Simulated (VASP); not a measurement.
## Cd: relaxation of cell and atoms with PBEsol

The system is Cd.

```xyz
2
Lattice="2.9566 0.0000 0.0000 -1.4783 2.5604 0.0000 0.0000 0.0000 5.5487" Properties=species:S:1:pos:R:3 pbc="T T T"
Cd    0.0000    1.7070    1.3872
Cd    1.4783    0.8535    4.1615
```

| Property | Result |
| --- | --- |
| Program | VASP 6.6.1 |
| Task | relaxation of cell and atoms |
| Functional | PBEsol |
| Potentials or basis | VASP PAW PBE potentials, release 64 (Cd) |
| Cutoff | 500 eV |
| k mesh | 18 × 18 × 8 |
| Occupations | fermi-dirac, width 0.1 eV |
| Spin | no spin polarisation |
| Target pressure | 2 GPa |
| Dipole correction | no |
| Further INCAR settings | ALGO = Normal; EDIFF = 1e-07; IBRION = 2; EDIFFG = -0.002; NSW = 100; ISIF = 3 |

The relaxed volume is 20.39 Å³/atom and the relaxed cell is a = 2.954 Å, b = 2.954 Å, c = 5.398 Å, α = 90.00°, β = 90.00°, γ = 120.00°. The space group after relaxing (to 0.1 Å) is P6_3/mmc (No. 194), the energy change on relaxing (the run minimises the enthalpy) is +4.1 meV/atom and the ionic steps are 11. The pressure after relaxing is 2.0 GPa. The band gap on the k mesh is zero (bands 12 and 13 overlap by 4.01 eV).

The path:
```csv
step,energy change (eV),largest force (eV/Å),pressure (GPa),volume (Å³)
1,0.0000,0.0000,0.39,42.00
2,0.0110,0.0000,2.49,40.73
3,0.0074,0.0000,2.03,40.99
4,0.0074,0.0000,2.03,40.95
5,0.0079,0.0000,2.06,40.82
6,0.0086,0.0000,2.08,40.75
7,0.0085,0.0000,2.06,40.76
8,0.0085,0.0000,2.08,40.76
9,0.0072,0.0000,1.86,40.86
10,0.0080,0.0000,1.97,40.79
11,0.0082,0.0000,2.01,40.78
```

Final structure:
```cif
data_structure
_symmetry_space_group_name_H-M 'P 1'
_symmetry_Int_Tables_number 1
_cell_length_a 2.9537
_cell_length_b 2.9537
_cell_length_c 5.3978
_cell_angle_alpha 90.000
_cell_angle_beta 90.000
_cell_angle_gamma 120.000
_cell_volume 40.78
loop_
_atom_site_label
_atom_site_type_symbol
_atom_site_fract_x
_atom_site_fract_y
_atom_site_fract_z
_atom_site_occupancy
Cd1 Cd 0.33333 0.66667 0.25000 1
Cd2 Cd 0.66667 0.33333 0.75000 1
```

Levels at points of the mesh, in eV from the Fermi level:
```csv
k point,band 10,band 11,band 12,band 13,band 14,band 15
"(0.00, 0.00, 0.00)",-8.57,-8.57,-3.33,-2.75,11.63,14.30
"(0.50, 0.00, 0.00)",-8.29,-2.73,-2.13,2.13,2.96,3.50
"(0.00, 0.00, 0.50)",-8.71,-7.78,-7.78,4.29,4.29,14.64
"(0.50, 0.00, 0.50)",-8.31,-1.88,-1.88,0.00,0.00,8.60
```

Run time: 9.7 min on 1 thread of Oxide Virtual Turin-like Processor, with other jobs on the host, peak memory 0.21 GiB.

Caveat: the cell is relaxed towards a set pressure, so the run minimises the enthalpy, not the energy; the PAW data sets were made with another functional, which shifts forces and pressure a little.
